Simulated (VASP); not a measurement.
Here is a VASP 6.6.1 calculation.

INCAR

```
SYSTEM = La2SnO
PREC     = Accurate       ! precision mode
ENCUT    = 600            ! plane-wave cutoff, eV
EDIFF    = 1E-7           ! SCF threshold, eV
ISMEAR   = 0              ! smearing method
SIGMA    = 0.15           ! smearing width, eV
LREAL    = .FALSE.        ! projectors in reciprocal space
LASPH    = .TRUE.         ! aspherical terms in the spheres
NELM     = 200            ! most SCF steps
ALGO     = Normal         ! electronic algorithm
ISIF     = 3              ! what is computed and relaxed
LWAVE    = .FALSE.        ! write WAVECAR
LCHARG   = .FALSE.        ! write CHGCAR
GGA      = PE             ! functional
IBRION   = 2              ! ionic algorithm
NSW      = 36             ! ionic steps
EDIFFG   = -0.08          ! ionic threshold
GGA_COMPAT= .FALSE.      
NELMIN   = 4            
LMAXMIX  = 6              ! l up to which the mixer works
```

File KPOINTS:

```
regular mesh
0
G
  3 3 3
  0 0 0
```

The input POSCAR:

```
La2SnO
1.0
    4.2038529800      0.0000000000      0.0000000000
    0.0000000000      4.2038529800      0.0000000000
    0.0000000000      0.0000000000      5.9311122800
La Sn O
2 1 1
Direct
    0.0000000000      0.0000000000      0.0000000000
    0.5000000000      0.5000000000      0.5000000000
    0.5000000000      0.5000000000      0.0000000000
    0.0000000000      0.0000000000      0.5000000000
```

Potentials or basis: VASP PAW PBE potentials, release 64 (La, Sn_d, O).

Run with:

```console
$ cat potpaw_PBE.64/La/POTCAR potpaw_PBE.64/Sn_d/POTCAR potpaw_PBE.64/O/POTCAR > POTCAR
$ mpirun -np 1 vasp_std > vasp.out
```

(1) What does it give for the space group after relaxing (to 0.1 Å)?

(2) Estimate the relaxed cell.

(3) Predict the relaxed volume.

Results:

(1) P4/mmm (No. 123).

(2) a = 4.273 Å, b = 4.273 Å, c = 6.089 Å, α = 90.00°, β = 90.00°, γ = 90.00°.

(3) 27.79 Å³/atom.

Caveat: the k points lie up to 0.49 Å⁻¹ apart in the final cell, too coarse for converged energies and pressures of a metal.

The PBE cell relaxation behind this (4 atoms in its input) took 2 min of wall time on one MPI rank of Intel Xeon 8481C. The host was shared, so the time is rough.
